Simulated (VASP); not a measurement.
Write the native input for VASP 6.6.1 that does the following.

```yaml
Task: relaxation of cell and atoms
Functional: LDA
Potentials_or_basis: VASP PAW LDA potentials, release 64 (Os, Pd)
Cutoff: 600 eV
k_mesh: 5 × 5 × 5, shifted
Occupations: fermi-dirac, width 0.1334 eV
Spin: no spin polarisation
Dipole_correction: no
Further_INCAR_settings: ALGO = Normal; EDIFF = 1e-07; ISYM = 0; IBRION = 2; EDIFFG = -0.01; NSW = 60; ISIF = 3
```

The structure of OsPd lies in POSCAR:

```
OsPd
1.0
    3.7813360000      0.0000000000      0.0000000000
   -0.0356370000      3.7811650000      0.0000000000
   -0.0356370000     -0.0359780000      3.7809950000
Os Pd
1 1
Direct
    0.0000000000      0.0000000000      0.0000000000
    0.5000000000      0.5000000000      0.5000000000
```

One way to write it, as run:

INCAR

```
PREC = Accurate ; ENCUT = 600
EDIFF = 1E-7 ; ISMEAR = -1
SIGMA = 0.1334 ; LREAL = F
LASPH = T ; NELM = 120
ALGO = Normal ; ISIF = 3
LWAVE = F ; LCHARG = F
GGA = CA ; IBRION = 2
NSW = 60 ; EDIFFG = -0.01
ISYM = 0 ; GGA_COMPAT = F
NELMIN = 4
```

KPOINTS

```
Automatic mesh
0
Gamma
  5 5 5
  0.5 0.5 0.5
```

Potentials or basis: VASP PAW LDA potentials, release 64 (Os, Pd).

Launch:

```console
$ cat potpaw_LDA.64/Os/POTCAR potpaw_LDA.64/Pd/POTCAR > POTCAR
$ mpirun -np 1 vasp_std > vasp.out
```

Results of the run:

| Item | Value |
| --- | --- |
| Relaxed volume | 14.11 Å³/atom |
| Relaxed cell | a = 3.045 Å, b = 3.045 Å, c = 3.045 Å, α = 90.00°, β = 90.00°, γ = 90.00° |
| Space group after relaxing (to 0.1 Å) | Pm-3m (No. 221) |
| Energy gained by relaxing | 2945.1 meV/atom |
| Ionic steps | 12 |
| Pressure after relaxing | -0.1 GPa |
| Band gap on the k mesh | zero (bands 9 and 10 overlap by 1.67 eV) |

Caveat: the volume moved by over 15 % at a fixed basis, so the end points are rough; spin-orbit coupling is left out, which moves the levels of the heavy elements.

Run time: 5.1 min on 1 thread of Intel Xeon 8481C, on a shared host, peak memory 0.22 GiB.
